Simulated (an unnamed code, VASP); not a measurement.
# Two plane-wave programs on MnRuO2

```xyz
4
Lattice="1.4703 2.5466 0.0000 -1.4703 2.5466 0.0000 0.0000 -1.6978 4.8934" Properties=species:S:1:pos:R:3 pbc="T T T"
O     0.0000    0.0000    3.3295
O     0.0000    3.3955    1.5639
Ru    0.0000    0.0000    0.0000
Mn    0.0000    1.6978    2.4467
```

Alike in both runs: task single point; functional r2SCAN; k mesh 10 × 10 × 10; occupations methfessel-paxton of order 1, width 0.0878 eV; no spin polarisation.

```csv
,VASP,unnamed code
version,VASP 6.6.1,unnamed code
potentials or method,"VASP PAW PBE potentials, release 64 (O, Ru_pv, Mn_pv), cutoff 660 eV",PAW plane waves
valence electrons in the cell,39,43
```

VASP gave:

| Quantity | Value |
| --- | --- |
| pressure (GPa) | 16.8 |
| traceless stress, the component that is largest in VASP (GPa) | 2.57 |
| rms of the force components (eV/Å) | 0.465 |

Task: Which values does the unnamed code return?

Result: Pressure (GPa): 15.5; traceless stress, the component that is largest in VASP (GPa): 2.77; rms of the force components (eV/Å): 0.446.

VASP's potentials were made for PBE, not for r2SCAN. Atom by atom the forces differ by 0.019 eV/Å (rms over components). The functional is the same, so the differences come from potentials, cutoffs and numerics. VASP's potentials hold 39 valence electrons a cell and the unnamed code's 43, so a difference there can come from the potentials and not from the codes. The unnamed code's warnings: structure snapped to symmetry.
